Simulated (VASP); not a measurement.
# Ge (Cmcm) in VASP: further runs

The runs below take Ge through single point, with PBEsol.

All numbers are computed with VASP 6.6.1; they aren't measurements. Logs are shortened: lines on timing, memory, paths and dates and some standing lists are left out, and cuts for length are marked.

## (1) The cell of the first run

Symmetry: Cmcm, No. 63, orthorhombic system. Conventional cell: a = 2.895 Å, b = 5.047 Å, c = 4.598 Å, α = 90.00°, β = 90.00°, γ = 90.00°. Within 3.7 Å of Ge (site symmetry m2m) lie 12 Ge at 2.84 to 2.91 Å.

This isn't the form of Ge at room conditions, which is diamond.

## (2) Single point, PBEsol

Contents of INCAR:

```
PREC = Accurate
ENCUT = 520
EDIFF = 1E-6
ISMEAR = 1
SIGMA = 0.05
LREAL = F
LASPH = T
NELM = 100
ALGO = Normal
ISIF = 2
LWAVE = F
LCHARG = F
GGA = PS
NBANDS = 21
```

Contents of KPOINTS:

```
regular mesh
0
Gamma
  11 11 6
```

Contents of POSCAR:

```
Ge
1.0
    1.4472608029     -2.5235665015      0.0000000000
    1.4472608029      2.5235665015      0.0000000000
    0.0000000000      0.0000000000      4.5980109348
Ge
2
Direct
    0.6665500000      0.3334500000      0.2500000000
    0.3334500000      0.6665500000      0.7500000000
```

Potentials or basis: VASP PAW PBE potentials, release 64 (Ge_d).

Run with:

```console
$ cat potpaw_PBE.64/Ge_d/POTCAR > POTCAR
$ mpirun -np 1 vasp_std > vasp.out
```

OUTCAR:

```text
PREC = Accurate
   ENCUT = 520
   EDIFF = 1E-6
   ISMEAR = 1
   LREAL = F
   LASPH = T
   NELM = 100
   ISIF = 2
   GGA = PS

 ion  position               nearest neighbor table
   1  0.667  0.333  0.250-   2 2.84   2 2.84   2 2.84   2 2.84   2 2.85   2 2.85
   2  0.333  0.667  0.750-   1 2.84   1 2.84   1 2.84   1 2.84   1 2.85   1 2.85

  LATTYP: Found a base centered orthorhombic cell.
 ALAT       =     2.8945216058
 B/A-ratio  =     1.7436846880
 C/A-ratio  =     1.5885218910

  Lattice vectors:

 A1 = (   1.4472608029,  -2.5235665015,   0.0000000000)
 A2 = (   1.4472608029,   2.5235665015,   0.0000000000)
 A3 = (   0.0000000000,   0.0000000000,   4.5980109348)

Analysis of symmetry for initial positions (statically):
=====================================================================
 Subroutine PRICEL returns:
 Original cell was already a primitive cell.

 Routine SETGRP: Setting up the symmetry group for a
 base centered orthorhombic supercell.

 Subroutine GETGRP returns: Found  8 space group operations
 (whereof  4 operations were pure point group operations)
 out of a pool of  8 trial point group operations.

The static configuration has the point symmetry C_2h.
 The point group associated with its full space group is D_2h.

Analysis of symmetry for dynamics (positions and initial velocities):
=====================================================================
 Subroutine PRICEL returns:
 Original cell was already a primitive cell.

 Routine SETGRP: Setting up the symmetry group for a
 base centered orthorhombic supercell.

 Subroutine GETGRP returns: Found  8 space group operations
 (whereof  4 operations were pure point group operations)
 out of a pool of  8 trial point group operations.

The dynamic configuration has the point symmetry C_2h.
 The point group associated with its full space group is D_2h.

 Subroutine INISYM returns: Found  8 space group operations
 (whereof  4 operations are pure point group operations),
 and found     1 'primitive' translations

----------------------------------------------------------------------------------------

                                     Primitive cell

  volume of cell :      33.5863

  direct lattice vectors                    reciprocal lattice vectors
     1.447260803 -2.523566501  0.000000000     0.345480233 -0.198132286  0.000000000
     1.447260803  2.523566501  0.000000000     0.345480233  0.198132286  0.000000000
     0.000000000  0.000000000  4.598010935     0.000000000  0.000000000  0.217485346

  length of vectors
     2.909115281  2.909115281  4.598010935     0.398262469  0.398262469  0.217485346

  position of ions in fractional coordinates (direct lattice)
     0.666550000  0.333450000  0.250000000
     0.333450000  0.666550000  0.750000000

  ion indices of the primitive-cell ions
   primitive index   ion index
                 1           1
                 2           2

----------------------------------------------------------------------------------------

 KPOINTS: regular mesh

Automatic generation of k-mesh.
 Grid dimensions read from file:
 generate k-points for:   11   11    6

 Generating k-lattice:

  Cartesian coordinates                     Fractional coordinates (reciprocal lattice)
     0.031407294 -0.018012026  0.000000000     0.090909091 -0.000000000  0.000000000
     0.031407294  0.018012026  0.000000000    -0.000000000  0.090909091  0.000000000
     0.000000000  0.000000000  0.036247558     0.000000000  0.000000000  0.166666667

  Length of vectors
     0.036205679  0.036205679  0.036247558

  Shift w.r.t. Gamma in fractional coordinates (k-lattice)
     0.000000000  0.000000000  0.000000000

 Subroutine IBZKPT returns following result:
 ===========================================

 Found    144 irreducible k-points:

 Following reciprocal coordinates:
            Coordinates               Weight
  0.000000  0.000000  0.000000      1.000000
  0.090909  0.000000  0.000000      4.000000
  0.181818  0.000000  0.000000      4.000000
  0.272727  0.000000  0.000000      4.000000
  0.363636 -0.000000  0.000000      4.000000
  0.454545  0.000000  0.000000      4.000000
[... 16 lines left out ...]
 -0.272727  0.181818  0.000000      4.000000
 -0.181818  0.181818  0.000000      2.000000
 [... further k-points ...]
   k-points           NKPTS =    144   k-points in BZ     NKDIM =    144   number of bands    NBANDS=     21
   number of dos      NEDOS =    301   number of ions     NIONS =      2
   total plane-waves  NPLWV =  20736
   dimension x,y,z NGX =    24 NGY =   24 NGZ =   36
   dimension x,y,z NGXF=    48 NGYF=   48 NGZF=   72
   ions per type =               2
   NGX,Y,Z   is equivalent  to a cutoff of  13.72, 13.72, 13.02 a.u.
   NGXF,Y,Z  is equivalent  to a cutoff of  27.43, 27.43, 26.03 a.u.
 SYSTEM =  unknown system
   PREC   = accura    normal or accurate (medium, high low for compatibility)
   ISTART =      0    job   : 0-new  1-cont  2-samecut
   ICHARG =      2    charge: 1-file 2-atom 10-const
   ISPIN  =      1    spin polarized calculation?
   LNONCOLLINEAR =      F non collinear calculations
   LSORBIT =      F    spin-orbit coupling
   LASPH  =      T    aspherical Exc in radial PAW
   ENCUT  =  520.0 eV  38.22 Ry    6.18 a.u.   5.41  5.41  8.55*2*pi/ulx,y,z
   NELM   =    100;   NELMIN=  2; NELMDL= -5     # of ELM steps
   EDIFF  = 0.1E-05   stopping-criterion for ELM
   LREAL  =      F    real-space projection
   EDIFFG = 0.1E-04   stopping-criterion for IOM
   NSW    =      0    number of steps for IOM
   IBRION =     -1    ionic relax: 0-MD 1-quasi-New 2-CG
   NFREE  =      0    steps in history (QN), initial steepest desc. (CG)
   ISIF   =      2    stress and relaxation
   ISYM   =      2    0-nonsym 1-usesym 2-fastsym
   POTIM  = 0.5000    time-step for ionic-motion
   TEBEG  =    0.0;   TEEND  =   0.0 temperature during run
   PSTRESS=    0.0 pullay stress
   NELECT =      28.0000    total number of electrons
   NUPDOWN=      -1.0000    fix difference up-down
   EMIN   =  10.00;   EMAX   =-10.00  energy-range for DOS
   EFERMI =   0.00;   METHOD = LEGACY
   ISMEAR =     1;   SIGMA  =   0.05  broadening in eV -4-tet -1-fermi 0-gaus
   EFERMI_NEDOS =   21; number of points for ismear=-14 and -15
   IALGO  =     38    algorithm
   IMIX   =      4    mixing-type and parameters
     AMIX     =   0.40;   BMIX     =  1.00
     AMIX_MAG =   1.60;   BMIX_MAG =  1.00
  volume/ion in A,a.u.               =      16.79       113.33
  Fermi-wavevector in a.u.,A,eV,Ry     =   1.540779  2.911650 32.300226  2.374000
  Thomas-Fermi vector in A             =   2.646818
   LORBIT       =      0    0 simple, 1 ext, 2 COOP (PROOUT), +10 PAW based schemes
   GGA     = PS    functional components
   LHFCALC =     F    Hartree Fock is set to
   AEXX    =    0.0000 exact exchange contribution
   IVDW    =     0    specifies the selected vdW correction
   LEPSILON=     F    determine dielectric tensor
   LRPA    =     F    only Hartree local field effects (RPA)
 non-spin polarized calculation
 Methfessel and Paxton  Order N= 1 SIGMA  =   0.05
  energy-cutoff  :      520.00
  volume of cell :       33.59
 maximum number of plane-waves:       931
 NGX is ok and might be reduce to    24

 number of electron      27.9999994 magnetization

 Free energy of the ion-electron system (eV)
  ---------------------------------------------------
  ext. energy  EPLUGINS =         0.00000000
  ---------------------------------------------------
  free energy    TOTEN  =        -9.24543118 eV

  energy without entropy =       -9.24556908  energy(sigma->0) =       -9.24547715

 E-fermi :   8.0216     XC(G=0): -12.0367

 val. band max:        7.9862386734   @ k =   0.3636   0.1818   0.5000
 cond. band min:       8.0331434372   @ k =   0.1818   0.1818   0.5000
 fundamental gap:      0.0469047638
 Fermi energy:         8.0216110885

 k-point     1 :       0.0000    0.0000    0.0000
  band No.  band energies     occupation
      1     -16.7418      2.00000
      2     -16.7269      2.00000
      3     -16.7220      2.00000
      4     -16.7200      2.00000
      5     -16.7141      2.00000
      6     -16.7100      2.00000
[... 13 lines left out ...]
     20      21.1827      0.00000
     21      22.7932      0.00000

 k-point     2 :       0.0909    0.0000    0.0000
  band No.  band energies     occupation
      1     -16.7427      2.00000
      2     -16.7311      2.00000
      3     -16.7163      2.00000
      4     -16.7089      2.00000
      5     -16.7066      2.00000
      6     -16.7031      2.00000
[... 13 lines left out ...]
     20      21.4633      0.00000
     21      22.7222      0.00000

 k-point     3 :       0.1818    0.0000    0.0000
  band No.  band energies     occupation
      1     -16.7592      2.00000
      2     -16.7254      2.00000
      3     -16.7105      2.00000
      4     -16.7077      2.00000
      5     -16.7023      2.00000
      6     -16.6916      2.00000
[... 13 lines left out ...]
     20      21.6473      0.00000
     21      22.7455      0.00000

 k-point     4 :       0.2727    0.0000    0.0000
  band No.  band energies     occupation
      1     -16.7799      2.00000
      2     -16.7292      2.00000
      3     -16.7246      2.00000
      4     -16.7197      2.00000
      5     -16.6877      2.00000
      6     -16.6593      2.00000
[... 13 lines left out ...]
     20      20.6716      0.00000
     21      22.2266      0.00000

 k-point     5 :       0.3636   -0.0000    0.0000
  band No.  band energies     occupation
      1     -16.7976      2.00000
      2     -16.7484      2.00000
      3     -16.7299      2.00000
      4     -16.7288      2.00000
      5     -16.6711      2.00000
      6     -16.6541      2.00000
[... 13 lines left out ...]
     20      20.0203      0.00000
     21      21.5255      0.00000

 k-point     6 :       0.4545    0.0000    0.0000
  band No.  band energies     occupation
      1     -16.8078      2.00000
      2     -16.7605      2.00000
      3     -16.7358      2.00000
      4     -16.7323      2.00000
      5     -16.6619      2.00000
      6     -16.6609      2.00000
[... 13 lines left out ...]
     20      19.6785      0.00000
     21      21.1750      0.00000

 k-point     7 :       0.0909    0.0909    0.0000
  band No.  band energies     occupation
      1     -16.7432      2.00000
      2     -16.7400      2.00000
      3     -16.7068      2.00000
      4     -16.7046      2.00000
      5     -16.7026      2.00000
      6     -16.6958      2.00000
[... 13 lines left out ...]
     20      20.2622      0.00000
     21      21.7244      0.00000
[... 291 lines left out ...]
      1     -16.7757      2.00000
      2     -16.7683      2.00000
      3     -16.7172      2.00000
      4     -16.7107      2.00000
      5     -16.6705      2.00000
      6     -16.6640      2.00000
[... 13 lines left out ...]
     20      19.7078      0.00000
     21      25.8934      0.00000

 k-point    21 :      -0.4545    0.1818    0.0000
  band No.  band energies     occupation
      1     -16.7635      2.00000
      2     -16.7604      2.00000
      3     -16.7261      2.00000
      4     -16.7183      2.00000
      5     -16.6732      2.00000
      6     -16.6605      2.00000
[... 13 lines left out ...]
     20      20.0687      0.00000
     21      24.1046      0.00000

 k-point    22 :      -0.3636    0.1818    0.0000
  band No.  band energies     occupation
      1     -16.7491      2.00000
      2     -16.7464      2.00000
      3     -16.7436      2.00000
      4     -16.7173      2.00000
      5     -16.6822      2.00000
      6     -16.6648      2.00000
[... 13 lines left out ...]
     20      20.4323      0.00000
     21      21.3877      0.00000

 k-point    23 :      -0.2727    0.1818    0.0000
  band No.  band energies     occupation
      1     -16.7635      2.00000
      2     -16.7327      2.00000
      3     -16.7233      2.00000
      4     -16.7130      2.00000
      5     -16.6977      2.00000
      6     -16.6743      2.00000
[... 13 lines left out ...]
     20      19.6415      0.00000
     21      21.9164      0.00000

 k-point    24 :      -0.1818    0.1818    0.0000
  band No.  band energies     occupation
      1     -16.7626      2.00000
      2     -16.7259      2.00000
      3     -16.7104      2.00000
      4     -16.7069      2.00000
      5     -16.7051      2.00000
      6     -16.6893      2.00000
[... 13 lines left out ...]
     20      21.6487      0.00000
     21      22.8655      0.00000

 [... further k-points ...]

------------------------ aborting loop because EDIFF is reached ----------------------------------------

  FORCE on cell =-STRESS in cart. coord.  units (eV):
  Direction    XX          YY          ZZ          XY          YZ          ZX
  --------------------------------------------------------------------------------------
  -------------------------------------------------------------------------------------
  Total        0.9407156      1.1127987      2.9298879      0.0000000      0.0000000      0.0000000
  in kB       44.8753023     53.0842448    139.7655177      0.0000000      0.0000000      0.0000000
  external PRESSURE =      79.2416883 kB  Pullay stress =       0.0000000 kB

 VOLUME and BASIS-vectors are now :
 -----------------------------------------------------------------------------
  energy-cutoff  :      520.00
  volume of cell :       33.59
      direct lattice vectors                 reciprocal lattice vectors
     1.447260803 -2.523566501  0.000000000     0.345480233 -0.198132286  0.000000000
     1.447260803  2.523566501  0.000000000     0.345480233  0.198132286  0.000000000
     0.000000000  0.000000000  4.598010935     0.000000000  0.000000000  0.217485346

 POSITION                                       TOTAL-FORCE (eV/Angst)
 -----------------------------------------------------------------------------------
      1.44726     -0.84060      1.14950         0.000000      0.012534      0.000000
      1.44726      0.84060      3.44851         0.000000     -0.012534      0.000000
 -----------------------------------------------------------------------------------
    total drift:                                0.000000     -0.000000     -0.000000

  FREE ENERGIE OF THE ION-ELECTRON SYSTEM (eV)
  ---------------------------------------------------
  free  energy   TOTEN  =        -9.2454311825 eV

  energy  without entropy=       -9.2455690816  energy(sigma->0) =       -9.24547715
```

It took 24 s on 1 thread of Intel Xeon 6975P-C (Granite Rapids), shared host; peak memory 0.2 GiB.

Results:

| Property | Result |
| --- | --- |
| Free energy | -9.2454 eV |
| Pressure | 7.9 GPa |
| Largest force | 0.013 eV/Å |
| Band gap on the k mesh | zero (bands 14 and 15 overlap by 10.26 eV) |

Forces on the atoms (eV/Å):
```
Ge   0.000  0.013  0.000
Ge   0.000 -0.013  0.000
```

Stress tensor (GPa, compression positive):
```
 4.49  0.00  0.00
 0.00  5.31  0.00
 0.00  0.00 13.98
```

Levels at points of the mesh, in eV from the Fermi level:
```csv
k point,band 12,band 13,band 14,band 15,band 16,band 17
"(0.00, 0.00, 0.00)",-7.77,-6.21,7.02,7.14,9.25,9.38
"(0.00, 0.00, 0.50)",-12.48,1.92,1.92,8.29,8.29,8.41
```

Caveat: the stress differs along the axes, from 4 to 14 GPa; the PAW data sets were made with another functional, which shifts forces and pressure a little.

## (3) Single point, PBEsol

This run uses another cell than the first one, of 17.28 Å³/atom.

Contents of INCAR:

```
PREC = Accurate ; ENCUT = 520
EDIFF = 1E-6 ; ISMEAR = 1
SIGMA = 0.05 ; LREAL = F
LASPH = T ; NELM = 60
ALGO = Normal ; ISIF = 2
LWAVE = F ; LCHARG = T
GGA = PS ; LELF = T
LVHAR = T ; NBANDS = 21
```

KPOINTS is that of step 2.

Contents of POSCAR:

```
Ge
1.0
    1.4611110301     -2.5477169306      0.0000000000
    1.4611110301      2.5477169306      0.0000000000
    0.0000000000      0.0000000000      4.6420137131
Ge
2
Direct
    0.6665500000      0.3334500000      0.2500000000
    0.3334500000      0.6665500000      0.7500000000
```

Potentials or basis: VASP PAW PBE potentials, release 64 (Ge_d).

Run with:

```console
$ cat potpaw_PBE.64/Ge_d/POTCAR > POTCAR
$ mpirun -np 1 vasp_std > vasp.out
```

OUTCAR:

```text
PREC = Accurate
   ENCUT = 520
   EDIFF = 1E-6
   ISMEAR = 1
   LREAL = F
   LASPH = T
   NELM = 60
   ISIF = 2
   GGA = PS

 ion  position               nearest neighbor table
   1  0.667  0.333  0.250-   2 2.87   2 2.87   2 2.87   2 2.87   2 2.88   2 2.88
   2  0.333  0.667  0.750-   1 2.87   1 2.87   1 2.87   1 2.87   1 2.88   1 2.88

  LATTYP: Found a base centered orthorhombic cell.
 ALAT       =     2.9222220602
 B/A-ratio  =     1.7436846880
[... 769 lines left out ...]

------------------------ aborting loop because EDIFF is reached ----------------------------------------

  FORCE on cell =-STRESS in cart. coord.  units (eV):
  Direction    XX          YY          ZZ          XY          YZ          ZX
  --------------------------------------------------------------------------------------
  -------------------------------------------------------------------------------------
  Total        0.5118744      0.5463016      2.2450315      0.0000000      0.0000000      0.0000000
  in kB       23.7302968     25.3263274    104.0787872      0.0000000      0.0000000      0.0000000
  external PRESSURE =      51.0451371 kB  Pullay stress =       0.0000000 kB

 VOLUME and BASIS-vectors are now :
 -----------------------------------------------------------------------------
  energy-cutoff  :      520.00
  volume of cell :       34.56
      direct lattice vectors                 reciprocal lattice vectors
     1.461111030 -2.547716931  0.000000000     0.342205342 -0.196254142  0.000000000
     1.461111030  2.547716931  0.000000000     0.342205342  0.196254142  0.000000000
     0.000000000  0.000000000  4.642013713     0.000000000  0.000000000  0.215423750

 POSITION                                       TOTAL-FORCE (eV/Angst)
 -----------------------------------------------------------------------------------
      1.46111     -0.84864      1.16050         0.000000      0.008154      0.000000
      1.46111      0.84864      3.48151         0.000000     -0.008154     -0.000000
 -----------------------------------------------------------------------------------
    total drift:                                0.000000     -0.000000     -0.000000

  FREE ENERGIE OF THE ION-ELECTRON SYSTEM (eV)
  ---------------------------------------------------
  free  energy   TOTEN  =        -9.2852462458 eV

  energy  without entropy=       -9.2851102861  energy(sigma->0) =       -9.28520093
```

It took 26 s on 1 thread of Intel Xeon 6975P-C (Granite Rapids), shared host; peak memory 0.21 GiB.

What came out:

| Item | Value |
| --- | --- |
| Free energy | -9.2852 eV |
| Pressure | 5.1 GPa |
| Largest force | 0.008 eV/Å |
| Band gap on the k mesh | zero (bands 14 and 15 overlap by 9.95 eV) |

Forces on the atoms (eV/Å):
```
Ge   0.000  0.008  0.000
Ge   0.000 -0.008  0.000
```

Levels at points of the mesh, in eV from the Fermi level:
```
           k point  band 11  band 12  band 13  band 14  band 15  band 16  band 17  band 18
(0.00, 0.00, 0.00)   -13.98    -7.69    -6.00     6.85     6.97     9.03     9.15    10.62
(0.00, 0.00, 0.50)   -12.23   -12.23     1.88     1.88     8.07     8.07     8.19     8.19
```

Caveat: the stress differs along the axes, from 2 to 10 GPa; the PAW data sets were made with another functional, which shifts forces and pressure a little.

[end of part 1 of 2]

The gap in the log of VASP goes by the Fermi energy; the results here count the filled bands.